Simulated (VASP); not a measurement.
# BiAuSe (P1) in VASP: further runs, part 2 of 2

VASP 6.6.1.

## (3) Single point, PBE

Contents of INCAR:

```
SYSTEM = BiAuSe
PREC = Accurate
ENCUT = 520
EDIFF = 1E-6
ISMEAR = 1
SIGMA = 0.15
LREAL = .False.
LASPH = .True.
NELM = 100
ALGO = Normal
ISIF = 2
LWAVE = .False.
LCHARG = .False.
GGA = PE
NBANDS = 76
```

Contents of KPOINTS:

```
regular mesh
0
Gamma
  2 3 2
  0 0 0
```

Contents of POSCAR:

```
BiAuSe
1.0
    6.5660810000     -0.0291070000     -0.0832740000
   -0.0291070000      6.4150080000      0.0803560000
   -0.0832740000      0.0803560000      6.5942950000
Au Bi Se
4 4 4
Direct
    0.9858823539      0.9942915836      0.9907239626
    0.4849071061      0.0051870273      0.4883439921
    0.4839844872      0.5059270921     -0.0012569885
    0.0286494472      0.4913041363      0.5233950739
    0.6225466041      0.6162543328      0.6086787462
    0.8926025520      0.3770448159      0.1132768206
    0.1079292460      0.8741293885      0.3843082784
    0.3983397273      0.1255079382      0.8789268643
    0.3642826827      0.3878694823      0.3692735366
    0.1296348007      0.6535351722      0.8653980048
    0.8651738204      0.1103915454      0.6179746071
    0.6223825619      0.8769681921      0.1308019477
```

Potentials or basis: VASP PAW PBE potentials, release 64 (Au, Bi_d, Se).

The run is started by

```sh
$ cat potpaw_PBE.64/Au/POTCAR potpaw_PBE.64/Bi_d/POTCAR potpaw_PBE.64/Se/POTCAR > POTCAR
$ mpirun -np 1 vasp_std > vasp.out
```

OUTCAR:

```text
SYSTEM = BiAuSe
   PREC = Accurate
   ENCUT = 520
   EDIFF = 1E-6
   ISMEAR = 1
   LREAL = .False.
   LASPH = .True.
   NELM = 100
   ISIF = 2
   GGA = PE

 ion  position               nearest neighbor table
   1  0.986  0.994  0.991-  10 2.55  11 2.65  12 2.68   6 2.69   7 2.79   8 2.94
   2  0.485  0.005  0.488-   9 2.68   7 2.69  12 2.70  11 2.70   5 2.75   8 2.78
   3  0.484  0.506  0.999-   8 2.64  10 2.64   9 2.68  12 2.70   5 2.82   6 2.89
   4  0.029  0.491  0.523-   9 2.55  10 2.58   7 2.65  11 2.72   5 2.86   6 2.94
   5  0.623  0.616  0.609-   9 2.73   2 2.75   3 2.82   4 2.86   8 3.88   7 3.89
   6  0.893  0.377  0.113-   1 2.69  10 2.86   3 2.89   4 2.94   7 3.91   8 3.91
   7  0.108  0.874  0.384-   4 2.65   2 2.69  11 2.74   1 2.79   5 3.89   6 3.91
   8  0.398  0.126  0.879-   3 2.64  12 2.69   2 2.78   1 2.94   5 3.88   6 3.91
   9  0.364  0.388  0.369-   4 2.55   3 2.68   2 2.68   5 2.73
  10  0.130  0.654  0.865-   1 2.55   4 2.58   3 2.64   6 2.86
  11  0.865  0.110  0.618-   1 2.65   2 2.70   4 2.72   7 2.74
  12  0.622  0.877  0.131-   1 2.68   8 2.69   2 2.70   3 2.70

  LATTYP: Found a triclinic cell.
[... 828 lines left out ...]
     76      11.6355      0.00000

------------------------ aborting loop because EDIFF is reached ----------------------------------------

  FORCE on cell =-STRESS in cart. coord.  units (eV):
  Direction    XX          YY          ZZ          XY          YZ          ZX
  --------------------------------------------------------------------------------------
  -------------------------------------------------------------------------------------
  Total       18.3971986     21.7667097     17.5418038     -0.1362619      0.7283627      0.4108774
  in kB      106.1535361    125.5959265    101.2178292     -0.7862439      4.2027198      2.3708006
  external PRESSURE =     110.9890973 kB  Pullay stress =       0.0000000 kB

 VOLUME and BASIS-vectors are now :
 -----------------------------------------------------------------------------
  energy-cutoff  :      520.00
  volume of cell :      277.67
      direct lattice vectors                 reciprocal lattice vectors
     6.566081000 -0.029107000 -0.083274000     0.152325097  0.000667156  0.001915460
    -0.029107000  6.415008000  0.080356000     0.000667156  0.155911171 -0.001891459
    -0.083274000  0.080356000  6.594295000     0.001915460 -0.001891459  0.151693471

 POSITION                                       TOTAL-FORCE (eV/Angst)
 -----------------------------------------------------------------------------------
      6.36194      6.42930      6.53093         0.259381     -0.000925     -0.403178
      3.14312      0.05840      3.18032         0.586944      0.578891     -0.172989
      3.07999      3.31169      6.58636         0.610000      1.032069      0.395466
      0.13023      3.19294      3.48851        -1.061620     -1.154066     -0.086258
      4.01907      3.98407      4.01148         0.374225      0.052903      0.327002
      5.84049      2.40187      0.70295        -0.286911      0.647458      0.378362
      0.65123      5.63529      2.59550        -0.103252      0.499973     -0.632149
      2.53869      0.86417      5.77282        -1.012065     -0.464218     -0.388714
      2.34987      2.50726      2.43593         0.553671     -0.608829     -0.151857
      0.76011      4.25820      5.74841        -0.040270     -0.720607      0.472560
      5.62613      0.73264      4.01193         0.068398      0.531504      0.049972
      4.05020      5.61815      0.88119         0.051500     -0.394153      0.211783
 -----------------------------------------------------------------------------------
    total drift:                                0.000067     -0.000797      0.000500

  FREE ENERGIE OF THE ION-ELECTRON SYSTEM (eV)
  ---------------------------------------------------
  free  energy   TOTEN  =       -42.4481496643 eV

  energy  without entropy=      -42.4322415210  energy(sigma->0) =      -42.44284695
```

OSZICAR:

```text
N       E                     dE             d eps       ncg     rms          rms(c)
DAV:   1     0.147576433092E+04    0.14758E+04   -0.59789E+04  1216   0.185E+03
DAV:   2     0.172280214385E+03   -0.13035E+04   -0.12640E+04  1224   0.503E+02
DAV:   3    -0.303184419014E+02   -0.20260E+03   -0.19032E+03  1404   0.195E+02
DAV:   4    -0.444505367806E+02   -0.14132E+02   -0.13558E+02  1408   0.493E+01
DAV:   5    -0.450847917438E+02   -0.63425E+00   -0.62885E+00  1472   0.109E+01    0.186E+01
DAV:   6    -0.425005880579E+02    0.25842E+01   -0.10991E+01  1396   0.170E+01    0.151E+01
DAV:   7    -0.424951214936E+02    0.54666E-02   -0.20518E+00  1384   0.544E+00    0.746E+00
DAV:   8    -0.424519199266E+02    0.43202E-01   -0.17234E-01  1396   0.203E+00    0.164E+00
DAV:   9    -0.424482073790E+02    0.37125E-02   -0.40155E-02  1368   0.109E+00    0.259E-01
DAV:  10    -0.424480580146E+02    0.14936E-03   -0.43682E-03  1372   0.310E-01    0.141E-01
DAV:  11    -0.424481435476E+02   -0.85533E-04   -0.51894E-04  1376   0.129E-01    0.347E-02
DAV:  12    -0.424481537485E+02   -0.10201E-04   -0.40081E-05  1628   0.350E-02    0.133E-02
DAV:  13    -0.424481499229E+02    0.38256E-05   -0.74489E-06  1336   0.153E-02    0.307E-03
DAV:  14    -0.424481496643E+02    0.25854E-06   -0.79266E-07   656   0.554E-03
   1 F= -.42448150E+02 E0= -.42442847E+02  d E =-.159081E-01
```

stdout:

```text
POSCAR found type information on POSCAR AuBiSe
 POSCAR found :  3 types and      12 ions
 scaLAPACK will be used
 LDA part: xc-table for (Slater+PW92), standard interpolation
 POSCAR, INCAR and KPOINTS ok, starting setup
 FFT: planning ... GRIDC
 FFT: planning ... GRID_SOFT
 FFT: planning ... GRID
 WAVECAR not read
 entering main loop
```

Wall time 2.6 min (1 thread of Intel Xeon Platinum 8488C (Sapphire Rapids), shared host); peak memory 0.41 GiB.

Results:

```
Free energy            : -42.4481 eV
Pressure               : 11.1 GPa
Largest force          : 1.570 eV/Å
Band gap on the k mesh : zero (bands 64 and 65 overlap by 0.47 eV)
```

Forces on the atoms (eV/Å):
```
Au   0.259 -0.001 -0.403
Au   0.587  0.579 -0.173
Au   0.610  1.032  0.395
Au  -1.062 -1.154 -0.086
Bi   0.374  0.053  0.327
Bi  -0.287  0.647  0.378
Bi  -0.103  0.500 -0.632
Bi  -1.012 -0.464 -0.389
Se   0.554 -0.609 -0.152
Se  -0.040 -0.721  0.473
Se   0.068  0.532  0.050
Se   0.051 -0.394  0.212
```

Caveat: the k points lie up to 0.48 Å⁻¹ apart; spin-orbit coupling is left out, which moves the levels of the heavy elements; forces of over 1 eV/Å act on the atoms, so gaps and moduli don't describe the material at rest.

## (4) Single point, PBE

Contents of INCAR:

```
SYSTEM = BiAuSe
PREC = Accurate
ENCUT = 520
EDIFF = 1E-6
ISMEAR = 1
SIGMA = 0.15
LREAL = .FALSE.
LASPH = .TRUE.
NELM = 100
ALGO = Normal
ISIF = 2
LWAVE = .FALSE.
LCHARG = .TRUE.
GGA = PE
LELF = .TRUE.
LVHAR = .TRUE.
NBANDS = 76
```

Contents of KPOINTS:

```
regular mesh
0
G
  2 3 2
  0 0 0
```

Contents of POSCAR:

```
BiAuSe
1.0
    6.5660810000     -0.0291070000     -0.0832740000
   -0.0291070000      6.4150080000      0.0803560000
   -0.0832740000      0.0803560000      6.5942950000
Au Bi Se
4 4 4
Direct
    0.9813973174      0.9938924276      0.9891689195
    0.4828048326      0.0053746209      0.4847275117
    0.4809788901      0.5098018001     -0.0016025363
    0.0316433997      0.4838973528      0.5334717383
    0.6272538839      0.6170504857      0.6078286202
    0.8933492799      0.3749111718      0.1160529527
    0.1067079372      0.8713462736      0.3804150551
    0.4009789230      0.1315014235      0.8765818318
    0.3581505351      0.3831138372      0.3570157435
    0.1340674972      0.6677921575      0.8616689472
    0.8582466195      0.1144884099      0.6214833880
    0.6292830355      0.8677516865      0.1433188629
```

The run is started by

```sh
$ cat potpaw_PBE.64/Au/POTCAR potpaw_PBE.64/Bi_d/POTCAR potpaw_PBE.64/Se/POTCAR > POTCAR
$ mpirun -np 1 vasp_std > vasp.out
```

Wall time 2.7 min (1 thread of Intel Xeon Platinum 8488C (Sapphire Rapids), shared host); peak memory 0.41 GiB.

It converged, with:

```
Free energy            : -42.3221 eV
Pressure               : 10.4 GPa
Largest force          : 1.401 eV/Å
Band gap on the k mesh : zero (bands 64 and 65 overlap by 0.43 eV)
```

Forces in eV/Å, atoms in the order of the input:
```
Au   0.309  0.288 -0.346
Au   0.486  0.621 -0.027
Au   0.774  1.141  0.252
Au  -0.991 -0.746 -0.379
Bi   0.012 -0.154  0.151
Bi  -0.257  0.868  0.320
Bi  -0.276  0.334 -0.244
Bi  -0.842 -0.970 -0.192
Se   0.728 -0.374  0.347
Se   0.040 -1.152  0.464
Se   0.264  0.231 -0.113
Se  -0.245 -0.085 -0.234
```

Stress tensor (GPa, compression positive):
```
 9.87 -0.10 -0.14
-0.10 12.24  0.66
-0.14  0.66  9.21
```

Levels at points of the mesh, in eV from the Fermi level:
```
           k point  band 62  band 63  band 64  band 65  band 66  band 67
(0.00, 0.00, 0.00)    -1.49    -1.25    -0.22     0.68     0.82     0.95
(0.50, 0.00, 0.00)    -1.29    -0.20    -0.02     0.32     0.53     1.14
(0.00, 0.00, 0.50)    -1.28    -0.21     0.06     0.36     0.60     0.95
(0.50, 0.00, 0.50)    -0.78    -0.70    -0.48    -0.05     0.06     0.56
```

Caveat: the k points lie up to 0.48 Å⁻¹ apart; spin-orbit coupling is left out, which moves the levels of the heavy elements; forces of over 1 eV/Å act on the atoms, so gaps and moduli don't describe the material at rest.

## (5) The runs side by side

```tsv
cell	gap on the mesh (eV)	pressure (GPa)	largest force (eV/Å)
as given, atomic positions A	none	12.0	1.50
as given, atomic positions B	none	11.1	1.57
as given, atomic positions C	none	10.4	1.40
```

Alike in all rows: task single point; level PBE; potentials or basis VASP PAW PBE potentials, release 64 (Au, Bi_d, Se); no spin polarisation; k mesh 2 × 3 × 2; cutoff (eV) 520; smearing methfessel-paxton 0.15 eV.

Caveats: all runs use coarse meshes; spin-orbit coupling is left out, which moves the levels of the heavy elements; forces of over 1 eV/Å act on the atoms, so gaps and moduli don't describe the material at rest.

Absolute energies hang on the potentials; compare differences alone.
